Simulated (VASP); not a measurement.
# CoO (P1) in VASP: notebook, part 2 of 2

VASP 6.6.1. The steps go on from the part before.

## 3. Single point, PBE+U, collinear spin, antiferromagnetic start

Input file INCAR:

```
PREC = Accurate ; ENCUT = 600
EDIFF = 1E-6 ; ISMEAR = -1
SIGMA = 0.1 ; LREAL = F
LASPH = T ; NELM = 200
ALGO = Normal ; ISIF = 2
LWAVE = F ; LCHARG = F
ISPIN = 2 ; MAGMOM = -0.95 0.95 0 0
LORBIT = 11 ; LMAXMIX = 4
LDAU = T ; LDAUTYPE = 2
LDAUL = 2 -1 ; LDAUU = 5 0
LDAUJ = 0 0 ; LDAUPRINT = 1
GGA = PE ; NBANDS = 27
GGA_COMPAT = F
```

Input file KPOINTS:

```
regular mesh
0
Gamma
  3 3 3
```

Input file POSCAR:

```
CoO
1.0
    4.3878000000      2.1939000000      2.1939000000
    2.1939000000      4.3878000000      2.1939000000
    2.1939000000      2.1939000000      4.3878000000
Co O
2 2
Direct
    0.0011332200      0.0012692300      0.0002703700
    0.4983809800      0.4998757200      0.5008450600
    0.2503678800      0.2507933400      0.2489918000
    0.7487183500      0.7495913300      0.7487786300
```

Potentials or basis: VASP PAW PBE potentials, release 64 (Co, O).

Command:

```bash
cat potpaw_PBE.64/Co/POTCAR potpaw_PBE.64/O/POTCAR > POTCAR
mpirun -np 1 vasp_std > vasp.out
```

OUTCAR:

```text
PREC = Accurate
   ENCUT = 600
   EDIFF = 1E-6
   ISMEAR = -1
   LREAL = F
   LASPH = T
   NELM = 200
   ISIF = 2
   ISPIN = 2
   LORBIT = 11
   GGA = PE

 ion  position               nearest neighbor table
   1  0.001  0.001  0.000-   4 2.18   4 2.18   4 2.18   3 2.20   3 2.20   3 2.20   2 3.09   2 3.09
                             2 3.09   2 3.12   2 3.12   2 3.12
   2  0.498  0.500  0.501-   3 2.19   4 2.20   3 2.20   4 2.20   3 2.20   4 2.20   1 3.09   1 3.09
                             1 3.09   1 3.12   1 3.12   1 3.12
   3  0.250  0.251  0.249-   2 2.19   2 2.20   1 2.20   2 2.20   1 2.20   1 2.20
   4  0.749  0.750  0.749-   1 2.18   1 2.18   1 2.18   2 2.20   2 2.20   2 2.20

  LATTYP: Found a trigonal (rhomboedric) cell.
 ALAT       =     5.3739355467
 COS(alpha) =     0.8333333333

  Lattice vectors:

 A1 = (   4.3878000000,   2.1939000000,   2.1939000000)
 A2 = (   2.1939000000,   4.3878000000,   2.1939000000)
 A3 = (   2.1939000000,   2.1939000000,   4.3878000000)

Analysis of symmetry for initial positions (statically):
=====================================================================
 Subroutine PRICEL returns:
 Original cell was already a primitive cell.

 Routine SETGRP: Setting up the symmetry group for a
 trigonal (rhombohedral) supercell.

 Subroutine GETGRP returns: Found  1 space group operations
 (whereof  1 operations were pure point group operations)
 out of a pool of 12 trial point group operations.

The static configuration has the point symmetry C_1 .

Analysis of symmetry for dynamics (positions and initial velocities):
=====================================================================
 Subroutine PRICEL returns:
 Original cell was already a primitive cell.

 Routine SETGRP: Setting up the symmetry group for a
 trigonal (rhombohedral) supercell.

 Subroutine GETGRP returns: Found  1 space group operations
 (whereof  1 operations were pure point group operations)
 out of a pool of 12 trial point group operations.

The dynamic configuration has the point symmetry C_1 .

Analysis of structural, dynamic, and magnetic symmetry:
=====================================================================
 Subroutine PRICEL returns:
 Original cell was already a primitive cell.

 Routine SETGRP: Setting up the symmetry group for a
 trigonal (rhombohedral) supercell.

 Subroutine GETGRP returns: Found  1 space group operations
 (whereof  1 operations were pure point group operations)
 out of a pool of 12 trial point group operations.

The overall configuration has the point symmetry C_1 .

 Subroutine INISYM returns: Found  1 space group operations
 (whereof  1 operations are pure point group operations),
 and found     1 'primitive' translations

----------------------------------------------------------------------------------------

                                     Primitive cell

  volume of cell :      42.2387

[... 167 lines left out ...]
 -0.0002 -0.0002  0.0004  0.9709  0.0005
 -0.0001 -0.0004  0.0001  0.0005  1.0028

spin component  2

  0.6736  0.1533  0.0587  0.1598  0.0001
  0.1533  0.6428 -0.0337  0.1440  0.0523
  0.0587 -0.0337  0.1221 -0.0333  0.0002
  0.1598  0.1440 -0.0333  0.6563 -0.0505
  0.0001  0.0523  0.0002 -0.0505  0.1198

 occupancies and eigenvectors

  o =  0.1064  v =  0.0000  0.0000  0.0000  0.0000  0.0000  0.0439 -0.1479 -0.2969  0.0942  0.9376      0.0000  0.0000  0.0000  0.0000  0.0000  0.0000  0.0000  0.0000  0.0000  0.0000
  o =  0.1079  v =  0.0000  0.0000  0.0000  0.0000  0.0000 -0.1403  0.0391  0.9365  0.1148  0.2978      0.0000  0.0000  0.0000  0.0000  0.0000  0.0000  0.0000  0.0000  0.0000  0.0000
  o =  0.5184  v =  0.0000  0.0000  0.0000  0.0000  0.0000  0.5548 -0.7929  0.1351  0.1719 -0.1256      0.0000  0.0000  0.0000  0.0000  0.0000  0.0000  0.0000  0.0000  0.0000  0.0000
  o =  0.5189  v =  0.0000  0.0000  0.0000  0.0000  0.0000  0.5494  0.2157  0.1290 -0.7865  0.1281      0.0000  0.0000  0.0000  0.0000  0.0000  0.0000  0.0000  0.0000  0.0000  0.0000
  o =  0.9631  v =  0.0000  0.0000  0.0000  0.0000  0.0000 -0.6072 -0.5491  0.0023 -0.5743  0.0003      0.0000  0.0000  0.0000  0.0000  0.0000  0.0000  0.0000  0.0000  0.0000  0.0000
  o =  0.9704  v =  0.6856  0.5423  0.0033  0.4857  0.0004  0.0000  0.0000  0.0000  0.0000  0.0000      0.0000  0.0000  0.0000  0.0000  0.0000  0.0000  0.0000  0.0000  0.0000  0.0000
  o =  0.9711  v =  0.3900  0.2893  0.0181 -0.8738  0.0196  0.0000  0.0000  0.0000  0.0000  0.0000      0.0000  0.0000  0.0000  0.0000  0.0000  0.0000  0.0000  0.0000  0.0000  0.0000
  o =  0.9711  v =  0.6143 -0.7886  0.0206  0.0133 -0.0092  0.0000  0.0000  0.0000  0.0000  0.0000      0.0000  0.0000  0.0000  0.0000  0.0000  0.0000  0.0000  0.0000  0.0000  0.0000
  o =  1.0028  v = -0.0037  0.0152  0.2671 -0.0127 -0.9634  0.0000  0.0000  0.0000  0.0000  0.0000      0.0000  0.0000  0.0000  0.0000  0.0000  0.0000  0.0000  0.0000  0.0000  0.0000
  o =  1.0031  v =  0.0218 -0.0054 -0.9633 -0.0180 -0.2670  0.0000  0.0000  0.0000  0.0000  0.0000      0.0000  0.0000  0.0000  0.0000  0.0000  0.0000  0.0000  0.0000  0.0000  0.0000

 number of electron      29.9999998 magnetization      -0.0526383

 Free energy of the ion-electron system (eV)
  ---------------------------------------------------
  ext. energy  EPLUGINS =         0.00000000
  ---------------------------------------------------
  free energy    TOTEN  =       -21.37629517 eV

  energy without entropy =      -21.15023092  energy(sigma->0) =      -21.26326305

 E-fermi :   6.4708     XC(G=0): -11.8654

 val. band max:        6.4704744104   @ k =   0.3333   0.0000   0.0000
 cond. band min:       6.5372400471   @ k =   0.3333   0.3333  -0.0000
 fundamental gap:      0.0667656367
 Fermi energy:         6.4708276296

 spin component 1

 k-point     1 :       0.0000    0.0000    0.0000
  band No.  band energies     occupation
      1     -12.2860      1.00000
      2     -11.2203      1.00000
      3      -0.6789      1.00000
      4       0.1864      1.00000
      5       0.2006      1.00000
      6       1.4661      1.00000
[... 409 lines left out ...]
     26      21.7184      0.00000
     27      21.8067      0.00000
 Fermi energy:         6.4708276296

 spin component 2

 k-point     1 :       0.0000    0.0000    0.0000
  band No.  band energies     occupation
      1     -12.3017      1.00000
      2     -11.2355      1.00000
      3      -0.7063      1.00000
      4       0.0357      1.00000
      5       0.0627      1.00000
      6       1.2843      1.00000
[... 409 lines left out ...]
     26      21.7235      0.00000
     27      21.7644      0.00000

------------------------ aborting loop because EDIFF is reached ----------------------------------------

  FORCE on cell =-STRESS in cart. coord.  units (eV):
  Direction    XX          YY          ZZ          XY          YZ          ZX
  --------------------------------------------------------------------------------------
  -------------------------------------------------------------------------------------
  Total       -3.5119208     -3.4234693     -3.4386515      0.2629531      0.2297616      0.2645827
  in kB     -133.2124494   -129.8573538   -130.4332362      9.9742074      8.7152027     10.0360212
  external PRESSURE =    -131.1676798 kB  Pullay stress =       0.0000000 kB

 VOLUME and BASIS-vectors are now :
 -----------------------------------------------------------------------------
  energy-cutoff  :      600.00
  volume of cell :       42.24
      direct lattice vectors                 reciprocal lattice vectors
     4.387800000  2.193900000  2.193900000     0.341856967 -0.113952322 -0.113952322
     2.193900000  4.387800000  2.193900000    -0.113952322  0.341856967 -0.113952322
     2.193900000  2.193900000  4.387800000    -0.113952322 -0.113952322  0.341856967

 POSITION                                       TOTAL-FORCE (eV/Angst)
 -----------------------------------------------------------------------------------
      0.00835      0.00865      0.00646        -0.109861     -0.104969     -0.103236
      4.38228      4.38556      4.38768         0.072882      0.067257      0.054753
      2.19504      2.19598      2.19202         0.021797      0.006466      0.007664
      6.57250      6.57442      6.57263         0.015182      0.031245      0.040819
 -----------------------------------------------------------------------------------
    total drift:                               -0.000009     -0.000006      0.000003

  FREE ENERGIE OF THE ION-ELECTRON SYSTEM (eV)
  ---------------------------------------------------
  free  energy   TOTEN  =       -21.3762951678 eV

  energy  without entropy=      -21.1502309239  energy(sigma->0) =      -21.26326305

 total charge

# of ion       s       p       d       tot
------------------------------------------
    1        0.279   0.312   7.094   7.685
    2        0.274   0.303   7.111   7.689
    3        1.549   3.410   0.000   4.958
    4        1.548   3.416   0.000   4.964
--------------------------------------------------
tot          3.650   7.441  14.205  25.296

 magnetization (x)

# of ion       s       p       d       tot
------------------------------------------
    1       -0.008  -0.004  -2.732  -2.745
    2        0.008   0.004   2.702   2.714
    3       -0.000  -0.006   0.000  -0.006
    4       -0.000  -0.012   0.000  -0.012
--------------------------------------------------
tot         -0.001  -0.017  -0.030  -0.048
```

stdout:

```text
POSCAR found type information on POSCAR CoO
 POSCAR found :  2 types and       4 ions
 scaLAPACK will be used
 LDA part: xc-table for (Slater+PW92), standard interpolation
 POSCAR, INCAR and KPOINTS ok, starting setup
 FFT: planning ... GRIDC
 FFT: planning ... GRID_SOFT
 FFT: planning ... GRID
 WAVECAR not read
 entering main loop
```

Wall time 7.9 min (1 thread of Intel Xeon 8481C, shared host); peak memory 0.41 GiB.

Results:

| Quantity | Value |
| --- | --- |
| Free energy | -21.3763 eV |
| Pressure | -13.1 GPa |
| Largest force | 0.184 eV/Å |
| Net moment | -0.05 μB per cell |
| Site moments | Co -2.75, +2.71; O -0.01 μB |
| Valence electrons inside the program's atomic spheres | Co 7.68, 7.69; O 4.96 |

Forces in eV/Å, atoms in the order of the input:
```
Co  -0.110 -0.105 -0.103
Co   0.073  0.067  0.055
O    0.022  0.006  0.008
O    0.015  0.031  0.041
```

Levels at points of the mesh, in eV from the Fermi level:
Spin up:
| k point | band 11 | band 12 | band 13 | band 14 | band 15 | band 16 | band 17 | band 18 | band 19 | band 20 |
| --- | --- | --- | --- | --- | --- | --- | --- | --- | --- | --- |
| (0.00, 0.00, 0.00) | -2.17 | -2.03 | -2.02 | -2.02 | -0.02 | -0.01 | 1.16 | 3.26 | 3.34 | 5.38 |
Spin down:
| k point | band 13 | band 14 | band 15 | band 16 | band 17 | band 18 |
| --- | --- | --- | --- | --- | --- | --- |
| (0.00, 0.00, 0.00) | -2.05 | -2.05 | -0.05 | -0.04 | 1.15 | 3.39 |

Eigenvalues of the final occupation matrices:
```tsv
site	spin	trace	eigenvalues
site 1 d	1	2.19	0.11 0.11 0.50 0.50 0.96
site 1 d	2	4.93	0.97 0.97 0.97 1.00 1.01
site 2 d	1	4.92	0.97 0.97 0.97 1.00 1.00
site 2 d	2	2.21	0.11 0.11 0.52 0.52 0.96
```

Caveat: the k points lie up to 0.79 Å⁻¹ apart. The state reached can hang on the start; a lower one may exist.
